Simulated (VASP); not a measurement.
Wanted: the native input for a VASP 6.6.1 run.

| Property | Result |
| --- | --- |
| Task | single point |
| Functional | PBE |
| Potentials or basis | VASP PAW PBE potentials, release 64 (H, Pb_d, N, O) |
| Cutoff | 520 eV |
| k mesh | 4 × 5 × 3 |
| Occupations | fermi-dirac, width 0.05 eV |
| Spin | no spin polarisation |
| Dipole correction | no |
| Further INCAR settings | ALGO = Normal; EDIFF = 1e-06; NBANDS = 57 |

The structure of HPbNO4 lies in POSCAR:

```
HPbNO4
1.0
    6.4345300000      0.0000000000      0.0087200000
    0.0000000000      4.1108900000      0.0000000000
   -3.1488400000      0.0000000000      7.7202600000
H Pb N O
2 2 2 8
Direct
    0.2935600000      0.0966200000      0.5119500000
    0.7064400000      0.5966200000      0.4880500000
    0.9850400000      0.6050450000      0.2926400000
    0.0149600000      0.1050450000      0.7073600000
    0.5923000000      0.3658700000      0.7929000000
    0.4077000000      0.8658700000      0.2071000000
    0.1282400000      0.0919800000      0.4567200000
    0.4141900000      0.4619000000      0.8056400000
    0.7804200000      0.4654400000      0.8940100000
    0.5839600000      0.1626200000      0.6732500000
    0.8717600000      0.5919800000      0.5432800000
    0.5858100000      0.9619000000      0.1943600000
    0.2195800000      0.9654400000      0.1059900000
    0.4160400000      0.6626200000      0.3267500000
```

These files were run (other wordings do the same):

INCAR

```
ALGO = Normal
EDIFF = 1E-6
ENCUT = 520
GGA = PE
ISIF = 2
ISMEAR = -1
LASPH = T
LCHARG = F
LREAL = F
LWAVE = F
NBANDS = 57
NELM = 100
PREC = Accurate
SIGMA = 0.05
```

KPOINTS

```
k-points
0
Gamma
  4 5 3
```

Potentials or basis: VASP PAW PBE potentials, release 64 (H, Pb_d, N, O).

Command:

```sh
$ cat potpaw_PBE.64/H/POTCAR potpaw_PBE.64/Pb_d/POTCAR potpaw_PBE.64/N/POTCAR potpaw_PBE.64/O/POTCAR > POTCAR
$ mpirun -np 1 vasp_std > vasp.out
```

Results of the run:

The pressure is 0.6 GPa. The largest force is 0.412 eV/Å and the band gap on the k mesh is 3.27 eV (least direct gap 3.36 eV).

Caveat: the standard files for N, O and F lose accuracy on very short bonds; spin-orbit coupling is left out, which moves the levels of the heavy elements.

Wall time 7.2 min on 1 thread of Intel Xeon 8481C (shared host), peak memory 0.43 GiB.
